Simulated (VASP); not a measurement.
Ir, 2 atoms in the cell. Symmetry: P6_3/mmc, No. 194, hexagonal system. Conventional cell: a = 2.703 Å, b = 2.703 Å, c = 4.387 Å, α = 90.00°, β = 90.00°, γ = 120.00°. Within 3.5 Å of Ir (site symmetry -6m2) lie 12 Ir at 2.69 to 2.70 Å. This isn't the form of Ir at room conditions, which is fcc.

| Item | Value |
| --- | --- |
| Program | VASP 6.6.1 |
| Task | relaxation of cell and atoms |
| Functional | LDA |
| Potentials or basis | VASP PAW LDA potentials, release 64 (Ir) |
| Cutoff | 500 eV |
| k mesh | 18 × 18 × 10 |
| Occupations | gaussian, width 0.1 eV |
| Spin | no spin polarisation |
| Dipole correction | no |
| Further INCAR settings | ALGO = Normal; EDIFF = 1e-07; IBRION = 2; EDIFFG = -0.002; NSW = 100; ISIF = 3 |

Potentials or basis: VASP PAW LDA potentials, release 64 (Ir).

Run with:

```bash
$ cat potpaw_LDA.64/Ir/POTCAR > POTCAR
$ mpirun -np 1 vasp_std > vasp.out
```

Hardware: 1 thread of Intel Xeon 8481C, on a shared host.

**Question.** How long does it take, and how much memory?

**Answer.** Run time: 2.4 min on 1 thread of Intel Xeon 8481C, on a shared host, peak memory 0.19 GiB. Counts: scf iterations 41, k points 222, ion steps 6.
